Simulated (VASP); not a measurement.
# Al3Ru2 (P6_3/m) in VASP: notebook, part 2 of 2

VASP 6.6.1.

**3. Single point, PBE**

This run uses another cell than the first one, of 16.07 Å³/atom.

INCAR reads:

```
SYSTEM = Al3Ru2
ALGO     = Normal         ! electronic algorithm
EDIFF    = 1E-6           ! SCF threshold, eV
ENCUT    = 560            ! plane-wave cutoff, eV
GGA      = PE             ! functional
GGA_COMPAT= .False.      
ISIF     = 2              ! what is computed and relaxed
ISMEAR   = 0              ! smearing method
LASPH    = .True.         ! aspherical terms in the spheres
LCHARG   = .False.        ! write CHGCAR
LREAL    = .False.        ! projectors in reciprocal space
LWAVE    = .False.        ! write WAVECAR
NBANDS   = 52             ! bands
NELM     = 120            ! most SCF steps
PREC     = Accurate       ! precision mode
SIGMA    = 0.1            ! smearing width, eV
```

KPOINTS reads:

```
k-points
0
Gamma
  3 3 6
  0 0 0
```

POSCAR reads:

```
Al3Ru2
1.0
    6.4537286613     -0.0000000026      0.0000000000
   -3.2268643284      5.5890929711      0.0000000000
    0.0000000000      0.0000000000      4.4564055536
Al Ru
6 4
Direct
    0.4108317292      0.0860474870      0.2500000000
    0.3247842422      0.4108317292      0.7500000000
    0.9139525130      0.3247842422      0.2500000000
    0.5891682708      0.9139525130      0.7500000000
    0.6752157578      0.5891682708      0.2500000000
    0.0860474870      0.6752157578      0.7500000000
    0.0000000000      0.0000000000      0.0000000000
    0.0000000000      0.0000000000      0.5000000000
    0.3333333333      0.6666666667      0.2500000000
    0.6666666667      0.3333333333      0.7500000000
```

Potentials or basis: VASP PAW PBE potentials, release 64 (Al, Ru_sv).

Launch:

```
> cat potpaw_PBE.64/Al/POTCAR potpaw_PBE.64/Ru_sv/POTCAR > POTCAR
> mpirun -np 1 vasp_std > vasp.out
```

OUTCAR:

```text
SYSTEM = Al3Ru2
   EDIFF = 1E-6
   ENCUT = 560
   GGA = PE
   ISIF = 2
   ISMEAR = 0
   LASPH = .True.
   LREAL = .False.
   NELM = 120
   PREC = Accurate

 ion  position               nearest neighbor table
   1  0.411  0.086  0.250-   9 2.49   8 2.67   7 2.67  10 2.76  10 2.76   5 2.81   3 2.81   4 2.97
                             4 2.97   6 3.29   6 3.29   2 3.29   2 3.29
   2  0.325  0.411  0.750-  10 2.49   8 2.67   7 2.67   9 2.76   9 2.76   4 2.81   6 2.81   5 2.97
                             5 2.97   1 3.29   1 3.29   3 3.29   3 3.29
   3  0.914  0.325  0.250-   9 2.49   8 2.67   7 2.67  10 2.76  10 2.76   1 2.81   5 2.81   6 2.97
                             6 2.97   4 3.29   4 3.29   2 3.29   2 3.29
   4  0.589  0.914  0.750-  10 2.49   8 2.67   7 2.67   9 2.76   9 2.76   2 2.81   6 2.81   1 2.97
                             1 2.97   3 3.29   3 3.29   5 3.29   5 3.29
   5  0.675  0.589  0.250-   9 2.49   8 2.67   7 2.67  10 2.76  10 2.76   1 2.81   3 2.81   2 2.97
                             2 2.97   4 3.29   4 3.29   6 3.29   6 3.29
   6  0.086  0.675  0.750-  10 2.49   8 2.67   7 2.67   9 2.76   9 2.76   4 2.81   2 2.81   3 2.97
                             3 2.97   1 3.29   1 3.29   5 3.29   5 3.29
   7  0.000  0.000  0.000-   8 2.23   8 2.23   2 2.67   5 2.67   3 2.67   6 2.67   1 2.67   4 2.67

   8  0.000  0.000  0.500-   7 2.23   7 2.23   2 2.67   5 2.67   3 2.67   6 2.67   1 2.67   4 2.67

   9  0.333  0.667  0.250-   1 2.49   3 2.49   5 2.49   6 2.76   6 2.76   4 2.76   4 2.76   2 2.76
                             2 2.76
  10  0.667  0.333  0.750-   4 2.49   6 2.49   2 2.49   3 2.76   3 2.76   1 2.76   1 2.76   5 2.76
                             5 2.76

  LATTYP: Found a hexagonal cell.
 ALAT       =     6.4537286613
 C/A-ratio  =     0.6905164111

  Lattice vectors:

 A1 = (   6.4537286613,  -0.0000000026,   0.0000000000)
 A2 = (  -3.2268643284,   5.5890929711,   0.0000000000)
 A3 = (   0.0000000000,   0.0000000000,   4.4564055536)

Analysis of symmetry for initial positions (statically):
=====================================================================
 Subroutine PRICEL returns:
 Original cell was already a primitive cell.

 Routine SETGRP: Setting up the symmetry group for a
[... 156 lines left out ...]
 non-spin polarized calculation
 Gauss-broadening in eV      SIGMA  =   0.10
  energy-cutoff  :      560.00
  volume of cell :      160.74
 maximum number of plane-waves:      4878
 NGX is ok and might be reduce to    50
   NGX = 25   NGY = 25   NGZ = 17

 number of electron      81.9999997 magnetization

 Free energy of the ion-electron system (eV)
  ---------------------------------------------------
  ext. energy  EPLUGINS =         0.00000000
  ---------------------------------------------------
  free energy    TOTEN  =       -60.08606217 eV

  energy without entropy =      -60.06408026  energy(sigma->0) =      -60.07507122

 E-fermi :   9.4797     XC(G=0): -11.3177

 val. band max:        9.4022682174   @ k =   0.3333   0.3333   0.0000
 cond. band min:       9.4882407814   @ k =   0.3333  -0.0000   0.5000
 fundamental gap:      0.0859725640
 Fermi energy:         9.4797322740

 k-point     1 :       0.0000    0.0000    0.0000
  band No.  band energies     occupation
      1     -63.4672      2.00000
      2     -62.9840      2.00000
      3     -62.2871      2.00000
      4     -62.2869      2.00000
      5     -35.2685      2.00000
      6     -33.1877      2.00000
[... 649 lines left out ...]
     51      14.1395      0.00000
     52      14.1399      0.00000

------------------------ aborting loop because EDIFF is reached ----------------------------------------

  FORCE on cell =-STRESS in cart. coord.  units (eV):
  Direction    XX          YY          ZZ          XY          YZ          ZX
  --------------------------------------------------------------------------------------
  -------------------------------------------------------------------------------------
  Total       -0.3411777     -0.3411777     -0.2059609      0.0000002     -0.0000000      0.0000000
  in kB       -3.4005918     -3.4005918     -2.0528570      0.0000016     -0.0000000      0.0000000
  external PRESSURE =      -2.9513468 kB  Pullay stress =       0.0000000 kB

 VOLUME and BASIS-vectors are now :
 -----------------------------------------------------------------------------
  energy-cutoff  :      560.00
  volume of cell :      160.74
      direct lattice vectors                 reciprocal lattice vectors
     6.453728661 -0.000000003  0.000000000     0.154949186  0.089459954  0.000000000
    -3.226864328  5.589092971  0.000000000     0.000000000  0.178919908  0.000000000
     0.000000000  0.000000000  4.456405554     0.000000000  0.000000000  0.224396094

 POSITION                                       TOTAL-FORCE (eV/Angst)
 -----------------------------------------------------------------------------------
      2.37373      0.48093      1.11410        -0.003546      0.001701      0.000000
      0.77037      2.29618      3.34230        -0.003246     -0.002220      0.000000
      4.85037      1.81525      1.11410         0.000300     -0.003921      0.000000
      0.85313      5.10817      3.34230         0.003546     -0.001701      0.000000
      2.45649      3.29292      1.11410         0.003246      0.002220      0.000000
     -1.62350      3.77384      3.34230        -0.000300      0.003921      0.000000
      0.00000      0.00000      0.00000         0.000000      0.000000      0.000000
      0.00000      0.00000      2.22820         0.000000      0.000000      0.000000
      0.00000      3.72606      1.11410         0.000000      0.000000     -0.000000
      3.22686      1.86303      3.34230         0.000000      0.000000     -0.000000
 -----------------------------------------------------------------------------------
    total drift:                                0.000000      0.000000      0.000000

  FREE ENERGIE OF THE ION-ELECTRON SYSTEM (eV)
  ---------------------------------------------------
  free  energy   TOTEN  =       -60.0860621745 eV

  energy  without entropy=      -60.0640802587  energy(sigma->0) =      -60.07507122
```

stdout:

```text
POSCAR found type information on POSCAR AlRu
 POSCAR found :  2 types and      10 ions
 scaLAPACK will be used
 LDA part: xc-table for (Slater+PW92), standard interpolation
 POSCAR, INCAR and KPOINTS ok, starting setup
 FFT: planning ... GRIDC
 FFT: planning ... GRID_SOFT
 FFT: planning ... GRID
 WAVECAR not read
 entering main loop
```

It took 68 s on 1 thread of Intel Xeon 6975P-C (Granite Rapids), shared host; peak memory 0.31 GiB.

Results:

```
Free energy            : -60.0861 eV
Pressure               : -0.3 GPa
Largest force          : 0.004 eV/Å
Band gap on the k mesh : zero (bands 41 and 42 overlap by 1.59 eV)
```

Forces on the atoms (eV/Å):
```
Al  -0.004  0.002  0.000
Al  -0.003 -0.002  0.000
Al   0.000 -0.004  0.000
Al   0.004 -0.002  0.000
Al   0.003  0.002  0.000
Al   0.000  0.004  0.000
Ru   0.000  0.000  0.000
Ru   0.000  0.000  0.000
Ru   0.000  0.000  0.000
Ru   0.000  0.000  0.000
```

Stress tensor (GPa, compression positive):
```
-0.34  0.00  0.00
 0.00 -0.34  0.00
 0.00  0.00 -0.21
```

Levels at points of the mesh, in eV from the Fermi level:
```csv
k point,band 37,band 38,band 39,band 40,band 41,band 42,band 43,band 44,band 45,band 46
"(0.00, 0.00, 0.00)",-0.71,-0.60,-0.60,-0.37,-0.37,1.23,1.50,1.69,1.69,2.67
"(0.00, 0.00, 0.50)",-1.25,-1.25,-1.25,-1.25,-0.84,-0.84,-0.40,-0.40,-0.40,-0.40
```

Caveat: the k points lie up to 0.37 Å⁻¹ apart, too coarse for converged energies and pressures of a metal.

The gap in the log of VASP goes by the Fermi energy; the results here count the filled bands.